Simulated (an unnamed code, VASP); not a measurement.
# One calculation of Si14Ni16W, two programs

```xyz
31
Lattice="-5.1384 3.3971 5.5985 5.1384 -3.3971 5.5985 5.1384 3.3971 -5.5985" Properties=species:S:1:pos:R:3 pbc="T T T"
Si    4.1541    2.5659   -2.3313
Si    4.2639   -0.7580    3.1185
Si   -0.9607    2.5348    3.3070
Si    0.9055    0.8155    2.3386
Si    0.9052    4.2608    2.3352
Si    0.8819    0.9558    7.8248
Si    1.7291    2.5333   -0.3773
Si    1.6479   -0.8567    5.1182
Si   -3.5465    2.5350    5.0995
Si    1.6826    2.5674    5.0790
Si    3.4966    0.8698    0.4841
Si    8.5539    0.8817    0.5338
Si    3.5034    4.2622    0.4575
Si    3.4424    0.8083    6.1351
W     4.6660    2.4221    3.3377
Ni    2.5288    4.2637   -1.7259
Ni    2.6407    0.8512    3.8447
Ni   -2.5795    4.2481    3.8596
Ni    2.6813    4.2616    3.8306
Ni    2.4909   -0.8506    1.7044
Ni    7.6363   -0.8693    1.7119
Ni    2.5970    2.5504    1.8392
Ni    2.4276   -0.8464    7.3944
Ni    5.1822    0.8729   -1.0795
Ni    5.1385   -2.3365    4.5676
Ni    0.0490    0.8363    4.5019
Ni    5.1573    0.5483    4.6992
Ni   -0.0465    2.5099    1.1595
Ni    5.0468    2.5834    0.9795
Ni   -0.0985    5.9471    1.0043
Ni   -0.0834    2.5993    6.5510
```

Alike in both runs: functional PBE; k mesh 3 × 2 × 3; occupations methfessel-paxton of order 1, width 0.1 eV; no spin polarisation.

The unnamed code relaxed the structure, and its values are those at the end. VASP's run is a single point on that final structure, the one shown.

|  | VASP | unnamed code |
| --- | --- | --- |
| version | VASP 6.6.1 | unnamed code |
| potentials or method | VASP PAW PBE potentials, release 64 (Si, W_sv, Ni), cutoff 520 eV | plane-wave PAW DFT |
| valence electrons in the cell | 230 | 358 |

|  | VASP | unnamed code | unnamed code less VASP |
| --- | --- | --- | --- |
| rms of the force components (eV/Å) | 0.010 | 0.005 | -0.0048 |

The functional is the same, so the differences come from potentials, cutoffs and numerics. VASP's potentials hold 230 valence electrons a cell and the unnamed code's 358, so a difference there can come from the potentials and not from the codes.

The k mesh is coarse, so the values compare programs but aren't converged. Neither program's run includes spin-orbit coupling.

Cost of the runs:

- unnamed code: 34 s of wall time on 1 NVIDIA H100 GPU, with 2 threads of an AMD EPYC 7R13 (Zen 3).

Each time is that of a single run on a host shared with other jobs, which can slow it. The unnamed code's time covers its whole relaxation, of 7 steps. The unnamed code was a development build. These times show the scale of the cost.
